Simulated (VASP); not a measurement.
Runs of VASP 6.6.1 on GeW4. The structure is that of space group Pm-3m (No. 221), or close to it. The cells are those of the table. The cell was generated, and may not be a known phase.

```tsv
task	cell	k mesh	gap on the mesh (eV)	pressure (GPa)	relaxed volume (Å³/atom)
relaxation of cell and atoms	relaxed from a = 4.796 Å, 5 atoms	8 × 8 × 8	none	0.0	22.16
relaxation of cell and atoms	relaxed from a = 4.357 Å, 5 atoms	4 × 4 × 4	none	0.0	22.24
single point	a = 4.794 Å, 5 atoms	8 × 8 × 8	none	(a)	-
single point	a = 4.796 Å, 5 atoms	4 × 4 × 4	none	1.1	-
```

Alike in all rows: level PBE; potentials or basis VASP PAW PBE potentials, release 64 (Ge_d, W_sv); no spin polarisation; cutoff (eV) 500; smearing gaussian 0.1 eV.

Estimate the missing entries.

(a) 0.8.

Caveats: some runs use coarse meshes; spin-orbit coupling is left out, which moves the levels of the heavy elements; the volume moved by over 15 % at a fixed basis, so the end points are rough (at least some runs).

A k mesh can miss the band edges, and the runs leave out spin-orbit coupling on Ge, W.

A gap of «none» marks levels without a gap at the run's occupations.

Wall time of the runs with 5 atoms in the input: PBE single point (2 runs), 38 s to 2.2 min each; PBE cell relaxation (2 runs), 2.2 to 5.2 min each. They ran on one MPI rank of Intel Xeon 8259CL. Launch command: `mpirun -np 1 vasp_std > vasp.out`. The times give a sense of scale, and aren't a controlled comparison. The hosts were shared with other jobs, which can slow a run.
